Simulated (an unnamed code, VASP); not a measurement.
## One calculation of CdSe, two programs

File INCAR:

```
ALGO = Normal
EDIFF = 1E-7
EDIFFG = -0.02
ENCUT = 500
GGA = PE
GGA_COMPAT = F
IBRION = 2
ISIF = 3
ISMEAR = 0
LASPH = T
LCHARG = F
LREAL = F
LWAVE = F
NELM = 120
NELMIN = 4
NSW = 70
PREC = Accurate
SIGMA = 0.02
```

The input KPOINTS:

```
k-points
0
Gamma
  6 6 4
```

Contents of POSCAR:

```
CdSe
1.0
    4.2985000000      0.0000000000      0.0000000000
   -2.1492500000      3.7226100000      0.0000000000
    0.0000000000      0.0000000000      7.0152000000
Cd Se
2 2
Direct
    0.6666670000      0.3333330000      0.0000000000
    0.3333330000      0.6666670000      0.5000000000
    0.6666670000      0.3333330000      0.3750000000
    0.3333330000      0.6666670000      0.8750000000
```

Input for the unnamed code:

```yaml
crystal:
  lattice:
    - [4.2985, 0.0, 0.0]
    - [-2.14925, 3.72261, 0.0]
    - [0.0, 0.0, 7.0152]
  atoms:
    - { symbol: Cd, position: [0.666667, 0.333333, 0.0] }
    - { symbol: Cd, position: [0.333333, 0.666667, 0.5] }
    - { symbol: Se, position: [0.666667, 0.333333, 0.375] }
    - { symbol: Se, position: [0.333333, 0.666667, 0.875] }
basis:
  ecutwfc: 420
kpoints:
  mp_grid: { grid: [6, 6, 4] }
hamiltonian:
  xc: pbe
scf:
  occupations: { method: gaussian, width: 0.02 }
output:
  forces: true
  stress: true
  eigenvalues: true
relax:
  adjacent_minimum: "off"
  f_tol: 0.02
  max_steps: 50
  cell: { stress_tol: 0.1 }
```

Alike in both runs: task relaxation of cell and atoms; functional PBE; k mesh 6 × 6 × 4; occupations gaussian, width 0.02 eV; no spin polarisation.

```csv
,VASP,unnamed code
version,VASP 6.6.1,unnamed code
potentials or method,"VASP PAW PBE potentials, release 64 (Cd, Se)","scalar-relativistic, plane waves, PAW"
plane-wave cutoff (eV),500,420
valence electrons in the cell,36,72
```

VASP gave:

```
gap on the k mesh at the Fermi level, each at its own relaxed structure (eV)  : 0.53
relaxed volume (Å³/atom)                                                      : 29.90
relaxed length of the cell vector where the two differ most in proportion (Å) : 7.170
```

**Question.** Estimate the unnamed code's values.

**Answer.** gap on the k mesh at the Fermi level, each at its own relaxed structure (eV): 0.54; relaxed volume (Å³/atom): 29.82; relaxed length of the cell vector where the two differ most in proportion (Å): 7.159.

VASP's potentials hold 36 valence electrons a cell and the unnamed code's 72, so a difference there can come from the potentials and not from the codes. The unnamed code's warnings: structure snapped to symmetry.

Run times:

|  | unnamed code | VASP |
| --- | --- | --- |
| wall time | 27 s | not given |
| run on | 1 thread | 1 core |
| processor | Intel Xeon Platinum 8488C (Sapphire Rapids) | AMD EPYC 7R13 |
| launch command | `dft run input.yaml --threads 1 --pin off --max-ram 2560MiB --backend cpu --events-out ev --progress --plain --runs-dir out` | `mpirun -np 1 vasp_std > vasp.out` |

Each run was timed once on a shared host, so it is rough. The unnamed code's time covers its whole relaxation, of 4 steps. The unnamed code was a development build. These times show the scale of the cost.
